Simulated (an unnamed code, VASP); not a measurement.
# Two plane-wave programs on Ni

The input POSCAR:

```
Ni
1.0
    0.0000000000      1.7659800000      1.7659800000
    1.7659800000      0.0000000000      1.7659800000
    3.5319600000      3.5319600000      0.0000000000
Ni
2
Direct
    0.0000000000      0.0000000000      0.0000000000
    0.0000000000      0.0000000000      0.5000000000
```

INCAR.step1

```
PREC     = Accurate       # precision mode
ENCUT    = 520            # plane-wave cutoff, eV
ISMEAR   = -1             # smearing method
SIGMA    = 0.05           # smearing width, eV
LREAL    = F              # projectors in reciprocal space
LASPH    = T              # aspherical terms in the spheres
NELM     = 150            # most SCF steps
ISPIN    = 2              # spin polarisation
MAGMOM   = 2 2            # initial moments
LMAXMIX  = 4              # l up to which the mixer works
NBANDS   = 21             # bands
GGA      = PE             # functional
ALGO     = Normal         # electronic algorithm
EDIFF    = 1E-4           # SCF threshold, eV
LWAVE    = T              # write WAVECAR
LCHARG   = F              # write CHGCAR
```

INCAR.step2

```
PREC     = Accurate       # precision mode
ENCUT    = 520            # plane-wave cutoff, eV
EDIFF    = 1E-6           # SCF threshold, eV
ISMEAR   = -1             # smearing method
SIGMA    = 0.05           # smearing width, eV
LREAL    = F              # projectors in reciprocal space
LASPH    = T              # aspherical terms in the spheres
NELM     = 150            # most SCF steps
ALGO     = Normal         # electronic algorithm
ISIF     = 2              # what is computed and relaxed
LWAVE    = F              # write WAVECAR
LCHARG   = F              # write CHGCAR
ISPIN    = 2              # spin polarisation
MAGMOM   = 2 2            # initial moments
LORBIT   = 11             # projections on sites
LMAXMIX  = 4              # l up to which the mixer works
METAGGA  = R2SCAN         # meta-GGA
LMIXTAU  = T            
NBANDS   = 21             # bands
ISTART   = 1
```

KPOINTS

```
regular mesh
0
Gamma
  12 12 6
```

Input for the unnamed code:

```yaml
crystal:
  lattice:
    - [0.0, 1.76598, 1.76598]
    - [1.76598, 0.0, 1.76598]
    - [3.53196, 3.53196, 0.0]
  atoms:
    - { symbol: Ni, position: [0.0, 0.0, 0.0], spin: 2.0 }
    - { symbol: Ni, position: [0.0, 0.0, 0.5], spin: 2.0 }
magnetization:
  spin_polarized: true
hamiltonian:
  xc: r2scan
  pseudopotentials: { kind: paw }
basis:
  ecutwfc: 500
kpoints:
  mp_grid: { grid: [12, 12, 6] }
scf:
  occupations: { method: fermi_dirac, width: 0.05 }
output:
  forces: true
  stress: true
```

Alike in both runs: task single point; functional r2SCAN; k mesh 12 × 12 × 6; occupations fermi-dirac, width 0.05 eV; collinear spin.

|  | VASP | unnamed code |
| --- | --- | --- |
| version | VASP 6.6.1 | unnamed code |
| potentials or method | VASP PAW PBE potentials, release 64 (Ni) | PAW, plane waves, scalar-relativistic |
| plane-wave cutoff (eV) | 520 | 500 |
| valence electrons in the cell | 20 | 36 |

VASP gave:

| Quantity | Value |
| --- | --- |
| pressure (GPa) | -8.7 |
| net moment per atom (μB) | 0.73 |
| size of the moment on the site where the two differ most (μB) | 0.76 |

Q: Which values does the unnamed code return?

A: Pressure (GPa): -9.1; net moment per atom (μB): 0.74; size of the moment on the site where the two differ most (μB): 0.82.

VASP's potentials were made for PBE, not for r2SCAN. Site moments also hang on the region over which each program counts them. VASP's potentials hold 20 valence electrons a cell and the unnamed code's 36, so a difference there can come from the potentials and not from the codes. The unnamed code's warnings: stability check not made.
